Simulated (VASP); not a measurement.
# K (P-1) in VASP: single point with PBEsol

Aim: the single point of K with PBEsol.

All numbers are computed with VASP 6.6.1; they aren't measurements. Logs are shortened: lines on timing, memory, paths and dates and some standing lists are left out, and cuts for length are marked.

## (1) The cell of the first run

The typed cell holds 1 atom: a = 4.178 Å, b = 4.147 Å, c = 4.161 Å, α = 88.07°, β = 88.25°, γ = 87.61°.

## (2) Single point, PBEsol (the cell strained at random)

Contents of INCAR:

```
PREC = Accurate
ENCUT = 520
EDIFF = 1E-6
ISMEAR = 0
SIGMA = 0.1
LREAL = False
LASPH = True
NELM = 100
ALGO = Fast
ISIF = 2
LWAVE = False
LCHARG = False
GGA = PS
NBANDS = 10
```

Contents of KPOINTS:

```
regular mesh
0
Gamma
  10 10 10
```

Contents of POSCAR:

```
K
1.0
    4.1769020746      0.0862087898      0.0630186253
    0.0862087898      4.1454358663      0.0691394494
    0.0630186253      0.0691394494      4.1594878991
K
1
Direct
    0.0000000000      0.0000000000      0.0000000000
```

Potentials or basis: VASP PAW PBE potentials, release 64 (K_sv).

On the command line:

```sh
$ cat potpaw_PBE.64/K_sv/POTCAR > POTCAR
$ mpirun -np 1 vasp_std > vasp.out
```

OUTCAR:

```text
PREC = Accurate
   ENCUT = 520
   EDIFF = 1E-6
   ISMEAR = 0
   LREAL = False
   LASPH = True
   NELM = 100
   ISIF = 2
   GGA = PS

 ion  position               nearest neighbor table
   1  0.000  0.000  0.000-

  LATTYP: Found a triclinic cell.
 ALAT       =     4.1469085763
 B/A-ratio  =     1.3925421722
 C/A-ratio  =     1.7985871884
 COS(alpha) =     0.0017939300
 COS(beta)  =     0.5980690568
 COS(gamma) =     0.6939067222

  Lattice vectors:

 A1 = (  -0.0862087898,  -4.1454358663,  -0.0691394494)
 A2 = (  -0.0231901645,  -4.0762964169,   4.0903484497)
 A3 = (  -4.3261294897,  -4.3007841055,  -4.2916459738)

Analysis of symmetry for initial positions (statically):
=====================================================================
 Subroutine PRICEL returns:
 Original cell was already a primitive cell.

 Routine SETGRP: Setting up the symmetry group for a
 triclinic supercell.

 Subroutine GETGRP returns: Found  2 space group operations
 (whereof  2 operations were pure point group operations)
 out of a pool of  2 trial point group operations.

The static configuration has the point symmetry S_2 .

Analysis of symmetry for dynamics (positions and initial velocities):
=====================================================================
 Subroutine PRICEL returns:
 Original cell was already a primitive cell.

 Routine SETGRP: Setting up the symmetry group for a
 triclinic supercell.

 Subroutine GETGRP returns: Found  2 space group operations
 (whereof  2 operations were pure point group operations)
 out of a pool of  2 trial point group operations.

The dynamic configuration has the point symmetry S_2 .

 Subroutine INISYM returns: Found  2 space group operations
 (whereof  2 operations are pure point group operations),
 and found     1 'primitive' translations

----------------------------------------------------------------------------------------

                                     Primitive cell

  volume of cell :      71.9553

  direct lattice vectors                    reciprocal lattice vectors
     4.176902075  0.086208790  0.063018625     0.239567017 -0.004922882 -0.003547749
     0.086208790  4.145435866  0.069139449    -0.004922882  0.241397213 -0.003937946
     0.063018625  0.069139449  4.159487899    -0.003547749 -0.003937946  0.240533418

  length of vectors
     4.178266895  4.146908576  4.160539772     0.239643854  0.241479516  0.240591810

  position of ions in fractional coordinates (direct lattice)
     0.000000000  0.000000000  0.000000000

  ion indices of the primitive-cell ions
   primitive index   ion index
                 1           1

----------------------------------------------------------------------------------------

 KPOINTS: regular mesh

Automatic generation of k-mesh.
 Grid dimensions read from file:
 generate k-points for:   10   10   10

 Generating k-lattice:

  Cartesian coordinates                     Fractional coordinates (reciprocal lattice)
     0.023956702 -0.000492288 -0.000354775     0.100000000  0.000000000 -0.000000000
    -0.000492288  0.024139721 -0.000393795     0.000000000  0.100000000  0.000000000
    -0.000354775 -0.000393795  0.024053342     0.000000000  0.000000000  0.100000000

  Length of vectors
     0.023964385  0.024147952  0.024059181

  Shift w.r.t. Gamma in fractional coordinates (k-lattice)
     0.000000000  0.000000000  0.000000000

 Subroutine IBZKPT returns following result:
 ===========================================

 Found    504 irreducible k-points:

 Following reciprocal coordinates:
            Coordinates               Weight
  0.000000  0.000000  0.000000      1.000000
  0.100000 -0.000000  0.000000      2.000000
  0.200000 -0.000000  0.000000      2.000000
  0.300000  0.000000  0.000000      2.000000
  0.400000 -0.000000  0.000000      2.000000
  0.500000 -0.000000  0.000000      1.000000
[... 16 lines left out ...]
 -0.400000  0.200000 -0.000000      2.000000
 -0.300000  0.200000 -0.000000      2.000000
 [... further k-points ...]
   k-points           NKPTS =    504   k-points in BZ     NKDIM =    504   number of bands    NBANDS=     10
   number of dos      NEDOS =    301   number of ions     NIONS =      1
   total plane-waves  NPLWV =  32768
   dimension x,y,z NGX =    32 NGY =   32 NGZ =   32
   dimension x,y,z NGXF=    64 NGYF=   64 NGZF=   64
   ions per type =               1
   NGX,Y,Z   is equivalent  to a cutoff of  12.73, 12.83, 12.79 a.u.
   NGXF,Y,Z  is equivalent  to a cutoff of  25.46, 25.66, 25.57 a.u.
 SYSTEM =  unknown system
   PREC   = accura    normal or accurate (medium, high low for compatibility)
   ISTART =      0    job   : 0-new  1-cont  2-samecut
   ICHARG =      2    charge: 1-file 2-atom 10-const
   ISPIN  =      1    spin polarized calculation?
   LNONCOLLINEAR =      F non collinear calculations
   LSORBIT =      F    spin-orbit coupling
   LASPH  =      T    aspherical Exc in radial PAW
   ENCUT  =  520.0 eV  38.22 Ry    6.18 a.u.   7.77  7.71  7.74*2*pi/ulx,y,z
   NELM   =    100;   NELMIN=  2; NELMDL= -5     # of ELM steps
   EDIFF  = 0.1E-05   stopping-criterion for ELM
   LREAL  =      F    real-space projection
   EDIFFG = 0.1E-04   stopping-criterion for IOM
   NSW    =      0    number of steps for IOM
   IBRION =     -1    ionic relax: 0-MD 1-quasi-New 2-CG
   NFREE  =      0    steps in history (QN), initial steepest desc. (CG)
   ISIF   =      2    stress and relaxation
   ISYM   =      2    0-nonsym 1-usesym 2-fastsym
   POTIM  = 0.5000    time-step for ionic-motion
   TEBEG  =    0.0;   TEEND  =   0.0 temperature during run
   PSTRESS=    0.0 pullay stress
   NELECT =       9.0000    total number of electrons
   NUPDOWN=      -1.0000    fix difference up-down
   EMIN   =  10.00;   EMAX   =-10.00  energy-range for DOS
   EFERMI =   0.00;   METHOD = LEGACY
   ISMEAR =     0;   SIGMA  =   0.10  broadening in eV -4-tet -1-fermi 0-gaus
   EFERMI_NEDOS =   21; number of points for ismear=-14 and -15
   IALGO  =     68    algorithm
   IMIX   =      4    mixing-type and parameters
     AMIX     =   0.40;   BMIX     =  1.00
     AMIX_MAG =   1.60;   BMIX_MAG =  1.00
  volume/ion in A,a.u.               =      71.96       485.58
  Fermi-wavevector in a.u.,A,eV,Ry     =   0.818719  1.547154  9.119993  0.670301
  Thomas-Fermi vector in A             =   1.929396
   LORBIT       =      0    0 simple, 1 ext, 2 COOP (PROOUT), +10 PAW based schemes
   GGA     = PS    functional components
   LHFCALC =     F    Hartree Fock is set to
   AEXX    =    0.0000 exact exchange contribution
   IVDW    =     0    specifies the selected vdW correction
   LEPSILON=     F    determine dielectric tensor
   LRPA    =     F    only Hartree local field effects (RPA)
 non-spin polarized calculation
 RMM-DIIS sequential band-by-band and
 Gauss-broadening in eV      SIGMA  =   0.10
  energy-cutoff  :      520.00
  volume of cell :       71.96
 maximum number of plane-waves:      1955
   NGX = 15   NGY = 15   NGZ = 15

 number of electron       9.0000000 magnetization

 Free energy of the ion-electron system (eV)
  ---------------------------------------------------
  ext. energy  EPLUGINS =         0.00000000
  ---------------------------------------------------
  free energy    TOTEN  =        -1.02727955 eV

  energy without entropy =       -1.02331728  energy(sigma->0) =       -1.02529841

 E-fermi :  -0.0557     XC(G=0):  -5.7463

 val. band max:       -0.0611914063   @ k =   0.4000   0.3000   0.1000
 cond. band min:      -0.0528562699   @ k =   0.3000   0.4000   0.1000
 fundamental gap:      0.0083351364
 Fermi energy:        -0.0557033104

 k-point     1 :       0.0000    0.0000    0.0000
  band No.  band energies     occupation
      1     -32.2546      2.00000
      2     -15.7452      2.00000
      3     -15.7440      2.00000
      4     -15.7429      2.00000
      5      -2.2896      2.00000
      6       2.8045      0.00000
      7       2.8227      0.00000
      8       6.2827      0.00000
      9       6.2974      0.00000
     10       6.5877      0.00000

 k-point     2 :       0.1000   -0.0000    0.0000
  band No.  band energies     occupation
      1     -32.2540      2.00000
      2     -15.7564      2.00000
      3     -15.7431      2.00000
      4     -15.7420      2.00000
      5      -2.1895      2.00000
      6       2.7186      0.00000
      7       2.8688      0.00000
      8       5.8693      0.00000
      9       5.8809      0.00000
     10       6.2717      0.00000

 k-point     3 :       0.2000   -0.0000    0.0000
  band No.  band energies     occupation
      1     -32.2524      2.00000
      2     -15.7855      2.00000
      3     -15.7406      2.00000
      4     -15.7396      2.00000
      5      -1.8952      2.00000
      6       2.3566      0.00000
      7       3.0016      0.00000
      8       5.3870      0.00000
      9       5.4232      0.00000
     10       5.8922      0.00000

 k-point     4 :       0.3000    0.0000    0.0000
  band No.  band energies     occupation
      1     -32.2504      2.00000
      2     -15.8211      2.00000
      3     -15.7376      2.00000
      4     -15.7366      2.00000
      5      -1.4227      2.00000
      6       1.6656      0.00000
      7       3.1855      0.00000
      8       5.0136      0.00000
      9       5.0649      0.00000
     10       6.0451      0.00000

 k-point     5 :       0.4000   -0.0000    0.0000
  band No.  band energies     occupation
      1     -32.2488      2.00000
      2     -15.8496      2.00000
      3     -15.7352      2.00000
      4     -15.7342      2.00000
      5      -0.7961      2.00000
      6       0.8205      0.00000
      7       3.3549      0.00000
      8       4.7827      0.00000
      9       4.8324      0.00000
     10       6.5309      0.00000

 k-point     6 :       0.5000   -0.0000    0.0000
  band No.  band energies     occupation
      1     -32.2482      2.00000
      2     -15.8604      2.00000
      3     -15.7342      2.00000
      4     -15.7332      2.00000
      5      -0.1398      1.76574
      6       0.0786      0.05758
      7       3.4256      0.00000
      8       4.7056      0.00000
      9       4.7533      0.00000
     10       6.4535      0.00000
[... 183 lines left out ...]
 k-point    21 :       0.4000    0.2000    0.0000
  band No.  band energies     occupation
      1     -32.2465      2.00000
      2     -15.8442      2.00000
      3     -15.7752      2.00000
      4     -15.7316      2.00000
      5      -0.4932      2.00000
      6       1.1714      0.00000
      7       3.3269      0.00000
      8       3.9006      0.00000
      9       4.9316      0.00000
     10       5.8444      0.00000

 k-point    22 :       0.5000    0.2000   -0.0000
  band No.  band energies     occupation
      1     -32.2459      2.00000
      2     -15.8549      2.00000
      3     -15.7744      2.00000
      4     -15.7307      2.00000
      5       0.2303      0.00005
      6       0.3524      0.00000
      7       3.4351      0.00000
      8       3.8351      0.00000
      9       4.8538      0.00000
     10       5.8463      0.00000

 k-point    23 :      -0.4000    0.2000   -0.0000
  band No.  band energies     occupation
      1     -32.2465      2.00000
      2     -15.8444      2.00000
      3     -15.7757      2.00000
      4     -15.7316      2.00000
      5      -0.3856      2.00000
      6       1.0440      0.00000
      7       3.1373      0.00000
      8       4.1218      0.00000
      9       4.9236      0.00000
     10       5.8099      0.00000

 k-point    24 :      -0.3000    0.2000   -0.0000
  band No.  band energies     occupation
      1     -32.2480      2.00000
      2     -15.8165      2.00000
      3     -15.7788      2.00000
      4     -15.7340      2.00000
      5      -1.0039      2.00000
      6       1.8717      0.00000
      7       2.8372      0.00000
      8       4.3485      0.00000
      9       5.1156      0.00000
     10       5.7519      0.00000

 [... further k-points ...]

------------------------ aborting loop because EDIFF is reached ----------------------------------------

  FORCE on cell =-STRESS in cart. coord.  units (eV):
  Direction    XX          YY          ZZ          XY          YZ          ZX
  --------------------------------------------------------------------------------------
  -------------------------------------------------------------------------------------
  Total        0.0554042      0.0909890      0.0722374      0.0319160      0.0248905      0.0240284
  in kB        1.2336466      2.0259880      1.6084602      0.7106514      0.5542198      0.5350239
  external PRESSURE =       1.6226982 kB  Pullay stress =       0.0000000 kB

 VOLUME and BASIS-vectors are now :
 -----------------------------------------------------------------------------
  energy-cutoff  :      520.00
  volume of cell :       71.96
      direct lattice vectors                 reciprocal lattice vectors
     4.176902075  0.086208790  0.063018625     0.239567017 -0.004922882 -0.003547749
     0.086208790  4.145435866  0.069139449    -0.004922882  0.241397213 -0.003937946
     0.063018625  0.069139449  4.159487899    -0.003547749 -0.003937946  0.240533418

 POSITION                                       TOTAL-FORCE (eV/Angst)
 -----------------------------------------------------------------------------------
      0.00000      0.00000      0.00000         0.000000     -0.000000      0.000000
 -----------------------------------------------------------------------------------
    total drift:                                0.000000      0.000000      0.000000

  FREE ENERGIE OF THE ION-ELECTRON SYSTEM (eV)
  ---------------------------------------------------
  free  energy   TOTEN  =        -1.0272795457 eV

  energy  without entropy=       -1.0233172775  energy(sigma->0) =       -1.02529841
```

Wall time 2.3 min (1 thread of Intel Xeon Platinum 8488C (Sapphire Rapids), shared host); peak memory 0.43 GiB.

What came out:

```yaml
Free_energy: -1.0273 eV
Pressure: 0.2 GPa
Band_gap_on_the_k_mesh: zero (an odd number of electrons rules out a gap without spin polarisation)
```

Levels at points of the mesh, in eV from the Fermi level:
```
           k point  band 1  band 2  band 3  band 4  band 5  band 6  band 7  band 8
(0.00, 0.00, 0.00)  -32.20  -15.69  -15.69  -15.69   -2.23    2.86    2.88    6.34
(0.50, 0.00, 0.00)  -32.19  -15.80  -15.68  -15.68   -0.08    0.13    3.48    4.76
(0.00, 0.50, 0.00)  -32.19  -15.81  -15.68  -15.68   -0.04    0.16    3.49    4.73
(0.50, 0.50, 0.00)  -32.19  -15.80  -15.79  -15.67    1.02    2.11    2.18    2.48
(0.00, 0.00, 0.50)  -32.19  -15.81  -15.68  -15.68   -0.06    0.15    3.49    4.72
(0.50, 0.00, 0.50)  -32.19  -15.80  -15.79  -15.67    1.02    2.15    2.16    2.41
(0.00, 0.50, 0.50)  -32.19  -15.80  -15.79  -15.67    1.03    2.17    2.20    2.46
(0.50, 0.50, 0.50)  -32.18  -15.79  -15.78  -15.77    2.06    2.32    2.37    4.11
```

Caveat: the cell differs from its parent crystal (the cell strained at random); the PAW data sets were made with another functional, which shifts forces and pressure a little.
